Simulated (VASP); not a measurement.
Runs of VASP 6.6.1 on Yb. The structure is that of space group Fm-3m (No. 225), or close to it. The cells are those of the table. 

| level | spin | fixed moment (μB) | cell | k mesh | cutoff (eV) | second try | gap on the mesh (eV) | pressure (GPa) | moment (μB) |
| --- | --- | --- | --- | --- | --- | --- | --- | --- | --- |
| PBEsol | collinear, ferromagnetic start | 0.8 | a = 3.879 Å, angles 60.0°, 1 atom | 7 × 7 × 7 | 520 | - | - | (c) | 0.80 |
| PBEsol | collinear, ferromagnetic start | 2.0 | a = 3.879 Å, angles 60.0°, 1 atom | 7 × 7 × 7 | 520 | - | - | -3.7 | 2.00 |
| PBE | collinear, ferromagnetic start | - | a = 3.827 Å, angles 60.0°, 1 atom | 8 × 8 × 8 | 520 | - | none | (b) | 0.00 |
| PBEsol | collinear, ferromagnetic start | 1.2 | a = 3.879 Å, angles 60.0°, 1 atom | 7 × 7 × 7 | 520 | - | - | -4.5 | 1.20 |
| PBE | collinear, ferromagnetic start | - | a = 3.803, b = 3.803, c = 3.724 Å, angles 60.7, 60.7, 58.6°, 1 atom | 7 × 7 × 7 | 520 | - | none | -2.1 | 0.00 |
| PBEsol | collinear, zero start | 0.0 | a = 3.879 Å, angles 60.0°, 1 atom | 7 × 7 × 7 | 520 | - | - | (a) | 0.00 |
| PBEsol | collinear, ferromagnetic start | 0.5 | a = 3.879 Å, angles 60.0°, 1 atom | 7 × 7 × 7 | 520 | - | - | -3.7 | 0.50 |
| PBEsol | collinear, ferromagnetic start | - | a = 3.905 Å, angles 60.0°, 1 atom | 8 × 8 × 8 | 690 | not_converged | none | -3.7 | 0.00 |
| PBE | collinear, ferromagnetic start | - | a = 3.879 Å, angles 60.0°, 1 atom | 7 × 7 × 7 | 520 | - | none | -2.2 | 0.00 |
| PBEsol | collinear, ferromagnetic start | 0.2 | a = 3.879 Å, angles 60.0°, 1 atom | 7 × 7 × 7 | 520 | - | - | -3.6 | 0.20 |
| PBE | collinear, ferromagnetic start | - | a = 3.860, b = 3.860, c = 3.841 Å, angles 60.2, 60.2, 59.7°, 1 atom | 7 × 7 × 7 | 520 | - | none | -2.7 | 0.00 |
| PBE | collinear, ferromagnetic start | - | a = 3.930 Å, angles 60.0°, 1 atom | 8 × 8 × 8 | 520 | - | none | -1.1 | 0.00 |

Alike in all rows: task single point; potentials or basis VASP PAW PBE potentials, release 64 (Yb); smearing fermi-dirac 0.05 eV.

Q: Estimate the missing entries.

A: (a) -2.0; (b) -1.7; (c) -3.4.

Caveats: spin-orbit coupling is left out, which moves the levels of the heavy elements; the PAW data sets were made with another functional, which shifts forces and pressure a little (at least some runs); the cell stands under tension (at least some runs); the total moment is fixed, so each spin has its own Fermi level and the state may be an excited one (at least some runs); the total moment is fixed, so each spin has its own Fermi level (at least some runs).

A k mesh can miss the band edges, and the runs leave out spin-orbit coupling on Yb.

A gap of «none» marks levels without a gap at the run's occupations.

Wall-clock times: PBEsol single point (7 runs), 1.7 to 5 min each on 1 to 4 MPI ranks; PBE single point (5 runs), 2.8 to 10 min each on one MPI rank. They ran on various AMD EPYC and Intel Xeon processors. Launch command of the longest: `mpirun -np 1 vasp_std > vasp.out`. The times give a sense of scale, and aren't a controlled comparison. The hosts were shared with other jobs.
